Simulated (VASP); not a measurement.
# PrAs3 (Pm-3m) in VASP: single point with PBE

Aim: the single point of PrAs3 with PBE.

All numbers are computed with VASP 6.6.1; they aren't measurements. Logs are shortened: lines on timing, memory, paths and dates and some standing lists are left out, and cuts for length are marked.

## (1) The cell of the first run

The structure is cubic, space group Pm-3m (No. 221). Conventional cell: a = 4.469 Å, b = 4.469 Å, c = 4.469 Å, α = 90.00°, β = 90.00°, γ = 90.00°. Within 4.2 Å of Pr (site symmetry m-3m) lie 12 As at 3.16 Å. As (site symmetry 4/mmm) has 4 Pr at 3.16 Å and 8 As at 3.16 Å within 4.2 Å.

## (2) Single point, PBE, collinear spin, ferromagnetic start

File INCAR:

```
ALGO = Normal
EDIFF = 1E-6
ENCUT = 600
GGA = PE
GGA_COMPAT = False
ISIF = 2
ISMEAR = 1
ISPIN = 2
LASPH = True
LCHARG = False
LMAXMIX = 6
LORBIT = 11
LREAL = False
LWAVE = False
MAGMOM = 2 0 0 0
NBANDS = 26
NELM = 200
PREC = Accurate
SIGMA = 0.3
```

File KPOINTS:

```
k-points
0
Gamma
  4 4 4
```

File POSCAR:

```
PrAs3
1.0
    4.4686140000      0.0000000000      0.0000000000
    0.0000000000      4.4686140000      0.0000000000
    0.0000000000      0.0000000000      4.4686140000
Pr As
1 3
Direct
    0.0000000000      0.0000000000      0.0000000000
    0.0000000000      0.5000000000      0.5000000000
    0.5000000000      0.0000000000      0.5000000000
    0.5000000000      0.5000000000      0.0000000000
```

Potentials or basis: VASP PAW PBE potentials, release 64 (Pr, As).

Started as:

```
> cat potpaw_PBE.64/Pr/POTCAR potpaw_PBE.64/As/POTCAR > POTCAR
> mpirun -np 1 vasp_std > vasp.out
```

OUTCAR:

```text
EDIFF = 1E-6
   ENCUT = 600
   GGA = PE
   ISIF = 2
   ISMEAR = 1
   ISPIN = 2
   LASPH = True
   LORBIT = 11
   LREAL = False
   NELM = 200
   PREC = Accurate

 ion  position               nearest neighbor table
   1  0.000  0.000  0.000-   2 3.16   3 3.16   4 3.16   2 3.16   3 3.16   2 3.16   4 3.16   2 3.16
                             3 3.16   4 3.16   3 3.16   4 3.16
   2  0.000  0.500  0.500-   1 3.16   1 3.16   1 3.16   1 3.16
   3  0.500  0.000  0.500-   1 3.16   1 3.16   1 3.16   1 3.16
   4  0.500  0.500  0.000-   1 3.16   1 3.16   1 3.16   1 3.16

  LATTYP: Found a simple cubic cell.
 ALAT       =     4.4686140000

  Lattice vectors:

 A1 = (   4.4686140000,   0.0000000000,   0.0000000000)
 A2 = (   0.0000000000,   4.4686140000,   0.0000000000)
 A3 = (   0.0000000000,   0.0000000000,   4.4686140000)

Analysis of symmetry for initial positions (statically):
=====================================================================
 Subroutine PRICEL returns:
 Original cell was already a primitive cell.

 Routine SETGRP: Setting up the symmetry group for a
 simple cubic supercell.

 Subroutine GETGRP returns: Found 48 space group operations
 (whereof 48 operations were pure point group operations)
 out of a pool of 48 trial point group operations.

The static configuration has the point symmetry O_h .

Analysis of symmetry for dynamics (positions and initial velocities):
=====================================================================
 Subroutine PRICEL returns:
 Original cell was already a primitive cell.

 Routine SETGRP: Setting up the symmetry group for a
 simple cubic supercell.

 Subroutine GETGRP returns: Found 48 space group operations
 (whereof 48 operations were pure point group operations)
 out of a pool of 48 trial point group operations.

The dynamic configuration has the point symmetry O_h .

Analysis of structural, dynamic, and magnetic symmetry:
=====================================================================
 Subroutine PRICEL returns:
 Original cell was already a primitive cell.

 Routine SETGRP: Setting up the symmetry group for a
 simple cubic supercell.

 Subroutine GETGRP returns: Found 48 space group operations
 (whereof 48 operations were pure point group operations)
 out of a pool of 48 trial point group operations.

The overall configuration has the point symmetry O_h .

 Subroutine INISYM returns: Found 48 space group operations
 (whereof 48 operations are pure point group operations),
 and found     1 'primitive' translations

----------------------------------------------------------------------------------------

                                     Primitive cell

  volume of cell :      89.2316

  direct lattice vectors                    reciprocal lattice vectors
     4.468614000  0.000000000  0.000000000     0.223783034  0.000000000  0.000000000
     0.000000000  4.468614000  0.000000000     0.000000000  0.223783034  0.000000000
     0.000000000  0.000000000  4.468614000     0.000000000  0.000000000  0.223783034

  length of vectors
     4.468614000  4.468614000  4.468614000     0.223783034  0.223783034  0.223783034

  position of ions in fractional coordinates (direct lattice)
     0.000000000  0.000000000  0.000000000
     0.000000000  0.500000000  0.500000000
     0.500000000  0.000000000  0.500000000
     0.500000000  0.500000000  0.000000000

  ion indices of the primitive-cell ions
   primitive index   ion index
                 1           1
                 2           2
                 3           3
                 4           4

----------------------------------------------------------------------------------------

 KPOINTS: k-points

Automatic generation of k-mesh.
 Grid dimensions read from file:
 generate k-points for:    4    4    4

 Generating k-lattice:

  Cartesian coordinates                     Fractional coordinates (reciprocal lattice)
     0.055945759  0.000000000  0.000000000     0.250000000  0.000000000  0.000000000
     0.000000000  0.055945759  0.000000000     0.000000000  0.250000000  0.000000000
     0.000000000  0.000000000  0.055945759     0.000000000  0.000000000  0.250000000

  Length of vectors
     0.055945759  0.055945759  0.055945759

  Shift w.r.t. Gamma in fractional coordinates (k-lattice)
     0.000000000  0.000000000  0.000000000

 Subroutine IBZKPT returns following result:
 ===========================================

 Found     10 irreducible k-points:

 Following reciprocal coordinates:
            Coordinates               Weight
  0.000000  0.000000  0.000000      1.000000
  0.250000  0.000000  0.000000      6.000000
  0.500000  0.000000  0.000000      3.000000
  0.250000  0.250000  0.000000     12.000000
  0.500000  0.250000  0.000000     12.000000
  0.500000  0.500000  0.000000      3.000000
  0.250000  0.250000  0.250000      8.000000
  0.500000  0.250000  0.250000     12.000000
  0.500000  0.500000  0.250000      6.000000
  0.500000  0.500000  0.500000      1.000000
   k-points           NKPTS =     10   k-points in BZ     NKDIM =     10   number of bands    NBANDS=     26
   number of dos      NEDOS =    301   number of ions     NIONS =      4
   total plane-waves  NPLWV =  46656
   dimension x,y,z NGX =    36 NGY =   36 NGZ =   36
   dimension x,y,z NGXF=    72 NGYF=   72 NGZF=   72
   ions per type =               1   3
   NGX,Y,Z   is equivalent  to a cutoff of  13.39, 13.39, 13.39 a.u.
   NGXF,Y,Z  is equivalent  to a cutoff of  26.79, 26.79, 26.79 a.u.
 SYSTEM =  unknown system
   PREC   = accura    normal or accurate (medium, high low for compatibility)
   ISTART =      0    job   : 0-new  1-cont  2-samecut
   ICHARG =      2    charge: 1-file 2-atom 10-const
   ISPIN  =      2    spin polarized calculation?
   LNONCOLLINEAR =      F non collinear calculations
   LSORBIT =      F    spin-orbit coupling
   LASPH  =      T    aspherical Exc in radial PAW
   ENCUT  =  600.0 eV  44.10 Ry    6.64 a.u.   8.92  8.92  8.92*2*pi/ulx,y,z
   NELM   =    200;   NELMIN=  2; NELMDL= -5     # of ELM steps
   EDIFF  = 0.1E-05   stopping-criterion for ELM
   LREAL  =      F    real-space projection
   EDIFFG = 0.1E-04   stopping-criterion for IOM
   NSW    =      0    number of steps for IOM
   IBRION =     -1    ionic relax: 0-MD 1-quasi-New 2-CG
   NFREE  =      0    steps in history (QN), initial steepest desc. (CG)
   ISIF   =      2    stress and relaxation
   ISYM   =      2    0-nonsym 1-usesym 2-fastsym
   POTIM  = 0.5000    time-step for ionic-motion
   TEBEG  =    0.0;   TEEND  =   0.0 temperature during run
   PSTRESS=    0.0 pullay stress
   NELECT =      28.0000    total number of electrons
   NUPDOWN=      -1.0000    fix difference up-down
   EMIN   =  10.00;   EMAX   =-10.00  energy-range for DOS
   EFERMI =   0.00;   METHOD = LEGACY
   ISMEAR =     1;   SIGMA  =   0.30  broadening in eV -4-tet -1-fermi 0-gaus
   EFERMI_NEDOS =   21; number of points for ismear=-14 and -15
   IALGO  =     38    algorithm
   IMIX   =      4    mixing-type and parameters
     AMIX     =   0.40;   BMIX     =  1.00
     AMIX_MAG =   1.60;   BMIX_MAG =  1.00
  volume/ion in A,a.u.               =      22.31       150.54
  Fermi-wavevector in a.u.,A,eV,Ry     =   1.112469  2.102262 16.838403  1.237588
  Thomas-Fermi vector in A             =   2.249044
   LORBIT       =     11    0 simple, 1 ext, 2 COOP (PROOUT), +10 PAW based schemes
   GGA     = PE    functional components
   LHFCALC =     F    Hartree Fock is set to
   AEXX    =    0.0000 exact exchange contribution
   IVDW    =     0    specifies the selected vdW correction
   LEPSILON=     F    determine dielectric tensor
   LRPA    =     F    only Hartree local field effects (RPA)
 spin polarized calculation
 Methfessel and Paxton  Order N= 1 SIGMA  =   0.30
  energy-cutoff  :      600.00
  volume of cell :       89.23
 maximum number of plane-waves:      3016
 NGX is ok and might be reduce to    36

 number of electron      27.9999994 magnetization       0.0001447

 number of electron      27.9999994 magnetization      -0.0001031

 Free energy of the ion-electron system (eV)
  ---------------------------------------------------
  ext. energy  EPLUGINS =         0.00000000
  ---------------------------------------------------
  free energy    TOTEN  =       -21.60204079 eV

  energy without entropy =      -21.58886014  energy(sigma->0) =      -21.59764724

 E-fermi :   6.3648     XC(G=0): -10.5777

 val. band max:        6.3538180912   @ k =   0.5000   0.2500   0.2500
 cond. band min:       6.4105807854   @ k =   0.5000   0.2500   0.0000
 fundamental gap:      0.0567626942
 Fermi energy:         6.3647618399

 spin component 1

 k-point     1 :       0.0000    0.0000    0.0000
  band No.  band energies     occupation
      1     -29.4762      1.00000
      2     -11.5601      1.00000
      3     -11.5601      1.00000
      4     -11.5601      1.00000
      5      -6.7429      1.00000
      6      -2.7766      1.00000
[... 18 lines left out ...]
     25       8.0862     -0.00000
     26       8.8343     -0.00000

 k-point     2 :       0.2500    0.0000    0.0000
  band No.  band energies     occupation
      1     -29.4733      1.00000
      2     -11.6993      1.00000
      3     -11.5464      1.00000
      4     -11.5464      1.00000
      5      -6.2385      1.00000
      6      -3.4880      1.00000
[... 18 lines left out ...]
     25       8.6755     -0.00000
[... 202 lines left out ...]
     25      10.1128     -0.00000
     26      11.0930     -0.00000

 k-point    10 :       0.5000    0.5000    0.5000
  band No.  band energies     occupation
      1     -29.4589      1.00000
      2     -11.6813      1.00000
      3     -11.6813      1.00000
      4     -11.6813      1.00000
      5      -4.2250      1.00000
      6      -4.2250      1.00000
[... 18 lines left out ...]
     25      10.0267     -0.00000
     26      10.0341     -0.00000
 Fermi energy:         6.3647618399

 spin component 2

 k-point     1 :       0.0000    0.0000    0.0000
  band No.  band energies     occupation
      1     -29.4762      1.00000
      2     -11.5601      1.00000
      3     -11.5601      1.00000
      4     -11.5601      1.00000
      5      -6.7429      1.00000
      6      -2.7766      1.00000
[... 18 lines left out ...]
     25       8.0864     -0.00000
     26       8.8342     -0.00000

 k-point     2 :       0.2500    0.0000    0.0000
  band No.  band energies     occupation
      1     -29.4733      1.00000
      2     -11.6993      1.00000
      3     -11.5464      1.00000
      4     -11.5464      1.00000
      5      -6.2386      1.00000
      6      -3.4880      1.00000
[... 18 lines left out ...]
     25       8.6753     -0.00000
[... 202 lines left out ...]
     25      10.1130     -0.00000
     26      11.0929     -0.00000

 k-point    10 :       0.5000    0.5000    0.5000
  band No.  band energies     occupation
      1     -29.4589      1.00000
      2     -11.6813      1.00000
      3     -11.6813      1.00000
      4     -11.6813      1.00000
      5      -4.2250      1.00000
      6      -4.2250      1.00000
[... 18 lines left out ...]
     25      10.0343     -0.00000
     26      10.0343     -0.00000

------------------------ aborting loop because EDIFF is reached ----------------------------------------

  FORCE on cell =-STRESS in cart. coord.  units (eV):
  Direction    XX          YY          ZZ          XY          YZ          ZX
  --------------------------------------------------------------------------------------
  -------------------------------------------------------------------------------------
  Total       -3.5098809     -3.5098809     -3.5098809     -0.0000000     -0.0000000      0.0000000
  in kB      -63.0208763    -63.0208763    -63.0208763     -0.0000000     -0.0000000      0.0000000
  external PRESSURE =     -63.0208763 kB  Pullay stress =       0.0000000 kB

 VOLUME and BASIS-vectors are now :
 -----------------------------------------------------------------------------
  energy-cutoff  :      600.00
  volume of cell :       89.23
      direct lattice vectors                 reciprocal lattice vectors
     4.468614000  0.000000000  0.000000000     0.223783034  0.000000000  0.000000000
     0.000000000  4.468614000  0.000000000     0.000000000  0.223783034  0.000000000
     0.000000000  0.000000000  4.468614000     0.000000000  0.000000000  0.223783034

 POSITION                                       TOTAL-FORCE (eV/Angst)
 -----------------------------------------------------------------------------------
      0.00000      0.00000      0.00000         0.000000      0.000000      0.000000
      0.00000      2.23431      2.23431         0.000000      0.000000      0.000000
      2.23431      0.00000      2.23431         0.000000      0.000000      0.000000
      2.23431      2.23431      0.00000         0.000000      0.000000      0.000000
 -----------------------------------------------------------------------------------
    total drift:                                0.000000      0.000000      0.000000

  FREE ENERGIE OF THE ION-ELECTRON SYSTEM (eV)
  ---------------------------------------------------
  free  energy   TOTEN  =       -21.6020407903 eV

  energy  without entropy=      -21.5888601430  energy(sigma->0) =      -21.59764724

 total charge

# of ion       s       p       d       f       tot
--------------------------------------------------
    1        1.943   5.332   0.498   2.133   9.907
    2        1.298   1.327   0.030   0.000   2.654
    3        1.298   1.327   0.030   0.000   2.654
    4        1.298   1.327   0.030   0.000   2.654
--------------------------------------------------
tot          5.836   9.313   0.588   2.133  17.870

 magnetization (x)

# of ion       s       p       d       f       tot
--------------------------------------------------
    1       -0.000  -0.000  -0.000  -0.000  -0.000
    2       -0.000  -0.000  -0.000   0.000  -0.000
    3       -0.000  -0.000  -0.000   0.000  -0.000
    4       -0.000  -0.000  -0.000   0.000  -0.000
--------------------------------------------------
tot         -0.000  -0.000  -0.000  -0.000  -0.000
```

It took 3.2 min on 1 thread of Intel Xeon 8481C, shared host; peak memory 0.28 GiB.

What came out:

```
Free energy                                           : -21.6020 eV
Pressure                                              : -6.3 GPa
Band gap on the k mesh                                : zero (filled and empty bands overlap)
Net moment                                            : 0.00 μB per cell
Valence electrons inside the program's atomic spheres : Pr 9.91; As 2.65
```

Caveat: the magnetic or orbital state may not be the lowest; the cell stands under tension; the moments typed at the start vanished in this run; spin-orbit coupling is left out, which moves the levels of the heavy elements; semilocal functionals describe open f shells poorly, which spoils levels, moments and volumes.

The gap in the log of VASP goes by the Fermi energy; the results here count the filled bands.